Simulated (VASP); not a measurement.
# HfC (Fm-3m) in VASP: single point with revPBE+D3(BJ)

Aim: the single point of HfC with revPBE+D3(BJ).

All numbers are computed with VASP 6.6.1; they aren't measurements. Logs are shortened: lines on timing, memory, paths and dates and some standing lists are left out, and cuts for length are marked.

## 1. The cell of the first run

It takes space group Fm-3m (No. 225, cubic). Conventional cell: a = 4.612 Å, b = 4.612 Å, c = 4.612 Å, α = 90.00°, β = 90.00°, γ = 90.00°. Hf (site symmetry m-3m) has 6 C at 2.31 Å within 3.0 Å. C (site symmetry m-3m) has 6 Hf at 2.31 Å within 3.0 Å.

## 2. Single point, revPBE+D3(BJ)

The input, INCAR:

```
SYSTEM = HfC
PREC = Accurate
ENCUT = 600
EDIFF = 1E-6
ISMEAR = 1
SIGMA = 0.1
LREAL = .False.
LASPH = .True.
NELM = 120
ALGO = Normal
ISIF = 2
LWAVE = .False.
LCHARG = .True.
GGA = RE
IVDW = 12
LELF = .True.
LVHAR = .True.
NBANDS = 14
GGA_COMPAT = .False.
```

The input, KPOINTS:

```
Automatic mesh
0
Gamma
  11 11 11
  0 0 0
```

The input, POSCAR:

```
HfC
1.0
    0.0000000000      2.3060311831      2.3060311831
    2.3060311831      0.0000000000      2.3060311831
    2.3060311831      2.3060311831      0.0000000000
Hf C
1 1
Direct
    0.5000000000      0.5000000000      0.5000000000
    0.0000000000      0.0000000000      0.0000000000
```

Potentials or basis: VASP PAW PBE potentials, release 64 (Hf_pv, C).

Command:

```console
cat potpaw_PBE.64/Hf_pv/POTCAR potpaw_PBE.64/C/POTCAR > POTCAR
mpirun -np 1 vasp_std > vasp.out
```

OUTCAR:

```text
SYSTEM = HfC
   PREC = Accurate
   ENCUT = 600
   EDIFF = 1E-6
   ISMEAR = 1
   LREAL = .False.
   LASPH = .True.
   NELM = 120
   ISIF = 2
   GGA = RE
   IVDW = 12
 IVDW          = 12

 ion  position               nearest neighbor table
   1  0.500  0.500  0.500-   2 2.31   2 2.31   2 2.31   2 2.31   2 2.31   2 2.31
   2  0.000  0.000  0.000-   1 2.31   1 2.31   1 2.31   1 2.31   1 2.31   1 2.31

  LATTYP: Found a face centered cubic cell.
 ALAT       =     4.6120623662

  Lattice vectors:

 A1 = (   0.0000000000,   2.3060311831,   2.3060311831)
 A2 = (   2.3060311831,   0.0000000000,   2.3060311831)
 A3 = (   2.3060311831,   2.3060311831,   0.0000000000)

Analysis of symmetry for initial positions (statically):
=====================================================================
 Subroutine PRICEL returns:
 Original cell was already a primitive cell.

 Routine SETGRP: Setting up the symmetry group for a
 face centered cubic supercell.

 Subroutine GETGRP returns: Found 48 space group operations
 (whereof 48 operations were pure point group operations)
 out of a pool of 48 trial point group operations.

The static configuration has the point symmetry O_h .

Analysis of symmetry for dynamics (positions and initial velocities):
=====================================================================
 Subroutine PRICEL returns:
 Original cell was already a primitive cell.

 Routine SETGRP: Setting up the symmetry group for a
 face centered cubic supercell.

 Subroutine GETGRP returns: Found 48 space group operations
 (whereof 48 operations were pure point group operations)
 out of a pool of 48 trial point group operations.

The dynamic configuration has the point symmetry O_h .

 Subroutine INISYM returns: Found 48 space group operations
 (whereof 48 operations are pure point group operations),
 and found     1 'primitive' translations

----------------------------------------------------------------------------------------

                                     Primitive cell

  volume of cell :      24.5259

  direct lattice vectors                    reciprocal lattice vectors
     0.000000000  2.306031183  2.306031183    -0.216822740  0.216822740  0.216822740
     2.306031183  0.000000000  2.306031183     0.216822740 -0.216822740  0.216822740
     2.306031183  2.306031183  0.000000000     0.216822740  0.216822740 -0.216822740

  length of vectors
     3.261220574  3.261220574  3.261220574     0.375548002  0.375548002  0.375548002

  position of ions in fractional coordinates (direct lattice)
     0.500000000  0.500000000  0.500000000
     0.000000000  0.000000000  0.000000000

  ion indices of the primitive-cell ions
   primitive index   ion index
                 1           1
[... 88 lines left out ...]
   ISMEAR =     1;   SIGMA  =   0.10  broadening in eV -4-tet -1-fermi 0-gaus
   EFERMI_NEDOS =   21; number of points for ismear=-14 and -15
   IALGO  =     38    algorithm
   IMIX   =      4    mixing-type and parameters
     AMIX     =   0.40;   BMIX     =  1.00
     AMIX_MAG =   1.60;   BMIX_MAG =  1.00
  volume/ion in A,a.u.               =      12.26        82.75
  Fermi-wavevector in a.u.,A,eV,Ry     =   1.358029  2.566302 25.092441  1.844242
  Thomas-Fermi vector in A             =   2.484897
   LORBIT       =      0    0 simple, 1 ext, 2 COOP (PROOUT), +10 PAW based schemes
   GGA     = RE    functional components
   LHFCALC =     F    Hartree Fock is set to
   AEXX    =    0.0000 exact exchange contribution
   IVDW    =    12    specifies the selected vdW correction
   LEPSILON=     F    determine dielectric tensor
   LRPA    =     F    only Hartree local field effects (RPA)
 non-spin polarized calculation
 Methfessel and Paxton  Order N= 1 SIGMA  =   0.10
  energy-cutoff  :      600.00
  volume of cell :       24.53
 maximum number of plane-waves:       869
 NGX is ok and might be reduce to    28

 number of electron      14.0000000 magnetization

 Free energy of the ion-electron system (eV)
  ---------------------------------------------------
  ext. energy  EPLUGINS =         0.00000000
  ---------------------------------------------------
  free energy    TOTEN  =       -20.27243753 eV

  energy without entropy =      -20.27186927  energy(sigma->0) =      -20.27224811

 E-fermi :   6.3190     XC(G=0): -12.3622

 val. band max:        6.1181423597   @ k =   0.4545   0.4545   0.0000
 cond. band min:       6.3492791577   @ k =   0.0909   0.0000   0.0000
 fundamental gap:      0.2311367980
 Fermi energy:         6.3189944765

 k-point     1 :       0.0000    0.0000    0.0000
  band No.  band energies     occupation
      1     -23.2581      2.00000
      2     -23.2581      2.00000
      3     -23.2581      2.00000
      4      -6.2458      2.00000
      5       7.2377     -0.00000
      6       7.2377     -0.00000
      7       7.2377     -0.00000
      8       7.6427     -0.00000
      9       7.6427     -0.00000
     10       7.6427     -0.00000
     11       9.6988      0.00000
     12       9.6988      0.00000
     13      13.3357      0.00000
     14      17.2759      0.00000
[... 377 lines left out ...]
      1     -23.6693      2.00000
      2     -23.4197      2.00000
      3     -23.2891      2.00000
      4      -4.3344      2.00000
      5       2.5351      2.00000
      6       3.9243      2.00000
      7       4.3122      2.00000
      8       8.9880      0.00000
      9      10.0924      0.00000
     10      11.1442      0.00000
     11      12.0742      0.00000
     12      16.0791      0.00000
     13      16.1250      0.00000
     14      20.1701      0.00000

 [... further k-points ...]

------------------------ aborting loop because EDIFF is reached ----------------------------------------

 Edisp (eV)   -1.34908

 E8    (eV) :    -0.9723

  FORCE on cell =-STRESS in cart. coord.  units (eV):
  Direction    XX          YY          ZZ          XY          YZ          ZX
  --------------------------------------------------------------------------------------
  -------------------------------------------------------------------------------------
  Total      -0.10965    -0.10965    -0.10965     0.00000    -0.00000    -0.00000
  in kB      -7.16310    -7.16310    -7.16310     0.00000    -0.00000    -0.00000
  external pressure =       -7.16 kB  Pullay stress =        0.00 kB

 VOLUME and BASIS-vectors are now :
 -----------------------------------------------------------------------------
  energy-cutoff  :      600.00
  volume of cell :       24.53
      direct lattice vectors                 reciprocal lattice vectors
     0.000000000  2.306031183  2.306031183    -0.216822740  0.216822740  0.216822740
     2.306031183  0.000000000  2.306031183     0.216822740 -0.216822740  0.216822740
     2.306031183  2.306031183  0.000000000     0.216822740  0.216822740 -0.216822740

 POSITION                                       TOTAL-FORCE (eV/Angst)
 -----------------------------------------------------------------------------------
      2.30603      2.30603      2.30603         0.000000      0.000000      0.000000
      0.00000      0.00000      0.00000        -0.000000     -0.000000     -0.000000
 -----------------------------------------------------------------------------------
    total drift:                                0.000000      0.000000      0.000000

  FREE ENERGIE OF THE ION-ELECTRON SYSTEM (eV)
  ---------------------------------------------------
  free  energy   TOTEN  =       -21.6215149979 eV

  energy  without entropy=      -21.6209467377  energy(sigma->0) =      -21.62132558
```

OSZICAR:

```text
N       E                     dE             d eps       ncg     rms          rms(c)
DAV:   1     0.282712248650E+02    0.28271E+02   -0.84896E+03  1576   0.110E+03
DAV:   2    -0.216693500348E+02   -0.49941E+02   -0.46948E+02  2008   0.223E+02
DAV:   3    -0.233504003536E+02   -0.16811E+01   -0.16752E+01  1856   0.288E+01
DAV:   4    -0.233577607891E+02   -0.73604E-02   -0.73600E-02  1826   0.235E+00
DAV:   5    -0.233578065289E+02   -0.45740E-04   -0.45740E-04  1894   0.165E-01    0.594E+01
DAV:   6    -0.203134715041E+02    0.30443E+01   -0.11281E+01  1700   0.179E+01    0.424E+01
DAV:   7    -0.202829635340E+02    0.30508E-01   -0.49789E-01  1928   0.509E+00    0.247E+01
DAV:   8    -0.202772221791E+02    0.57414E-02   -0.55148E-02  1814   0.199E+00    0.568E+00
DAV:   9    -0.202726197471E+02    0.46024E-02   -0.16088E-02  1790   0.769E-01    0.203E+00
DAV:  10    -0.202724399808E+02    0.17977E-03   -0.11497E-03  1898   0.255E-01    0.453E-02
DAV:  11    -0.202724378522E+02    0.21286E-05   -0.58764E-05  1880   0.672E-02    0.119E-02
DAV:  12    -0.202724375275E+02    0.32469E-06   -0.30920E-06  1964   0.155E-02
   1 F= -.21621515E+02 E0= -.21621326E+02  d E =-.568260E-03
```

stdout:

```text
POSCAR found type information on POSCAR HfC
 POSCAR found :  2 types and       2 ions
 scaLAPACK will be used
 -----------------------------------------------------------------------------
|                                                                             |
|                                                                             |
|     You enforced a specific xc type in the INCAR file but a different       |
|     I HOPE YOU KNOW WHAT YOU ARE DOING!                                     |
|                                                                             |
 -----------------------------------------------------------------------------

 LDA part: xc-table for (Slater+PW92), standard interpolation
 POSCAR, INCAR and KPOINTS ok, starting setup
 FFT: planning ... GRIDC
 FFT: planning ... GRID_SOFT
 FFT: planning ... GRID
 WAVECAR not read
 entering main loop
```

Run time: 41 s. Hardware: 1 thread of Intel Xeon 8481C, shared host; peak memory 0.17 GiB.

Results:

| Item | Value |
| --- | --- |
| Free energy | -21.6215 eV |
| Pressure | -0.7 GPa |
| Band gap on the k mesh | zero (bands 7 and 8 overlap by 1.44 eV) |
| Dispersion energy per atom | -0.675 eV |

Caveat: the PAW data sets were made with another functional, which shifts forces and pressure a little; spin-orbit coupling is left out, which moves the levels of the heavy elements.

The gap in the log of VASP goes by the Fermi energy; the results here count the filled bands.